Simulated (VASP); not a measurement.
Set up this calculation in VASP 6.6.1, as the native input.

- Task: relaxation of cell and atoms
- Functional: LDA
- Potentials or basis: VASP PAW LDA potentials, release 64 (Ca_sv)
- Cutoff: 500 eV
- k mesh: 13 × 13 × 13
- Occupations: gaussian, width 0.1 eV
- Spin: no spin polarisation
- Dipole correction: no
- Further INCAR settings: ALGO = Normal; EDIFF = 1e-07; IBRION = 2; EDIFFG = -0.03; NSW = 60; ISIF = 3

The structure of Ca lies in POSCAR:

```
Ca
1.0
    3.6300000000      0.0000000000      0.0000000000
    0.0000000000      3.6300000000      0.0000000000
    0.0000000000      0.0000000000      3.6300000000
Ca
1
Direct
    0.0000000000      0.0000000000      0.0000000000
```

This isn't the form of Ca at room conditions, which is fcc.

One way to write it, as run:

INCAR

```
SYSTEM = Ca
PREC     = Accurate       ! precision mode
ENCUT    = 500            ! plane-wave cutoff, eV
EDIFF    = 1E-7           ! SCF threshold, eV
ISMEAR   = 0              ! smearing method
SIGMA    = 0.1            ! smearing width, eV
LREAL    = .FALSE.        ! projectors in reciprocal space
LASPH    = .TRUE.         ! aspherical terms in the spheres
NELM     = 120            ! most SCF steps
ALGO     = Normal         ! electronic algorithm
ISIF     = 3              ! what is computed and relaxed
LWAVE    = .FALSE.        ! write WAVECAR
LCHARG   = .FALSE.        ! write CHGCAR
IBRION   = 2              ! ionic algorithm
NSW      = 60             ! ionic steps
EDIFFG   = -0.03          ! ionic threshold
GGA_COMPAT= .FALSE.      
NELMIN   = 4
```

KPOINTS

```
Automatic mesh
0
G
  13 13 13
  0 0 0
```

Potentials or basis: VASP PAW LDA potentials, release 64 (Ca_sv).

Launch:

```bash
$ cat potpaw_LDA.64/Ca_sv/POTCAR > POTCAR
$ mpirun -np 1 vasp_std > vasp.out
```

Results of the run:

* Relaxed volume: 38.03 Å³/atom
* Relaxed cell: a = 3.363 Å, b = 3.363 Å, c = 3.363 Å, α = 90.00°, β = 90.00°, γ = 90.00°
* Space group after relaxing (to 0.1 Å): Pm-3m (No. 221)
* Energy gained by relaxing: 72.1 meV/atom
* Ionic steps: 4
* Pressure after relaxing: 0.1 GPa
* Band gap on the k mesh: zero (bands 5 and 6 overlap by 0.71 eV)

Caveat: the volume moved by over 15 % at a fixed basis, so the end points are rough.

Run time: 84 s on 1 thread of Intel Xeon 8481C, with other jobs on the host, peak memory 0.17 GiB.
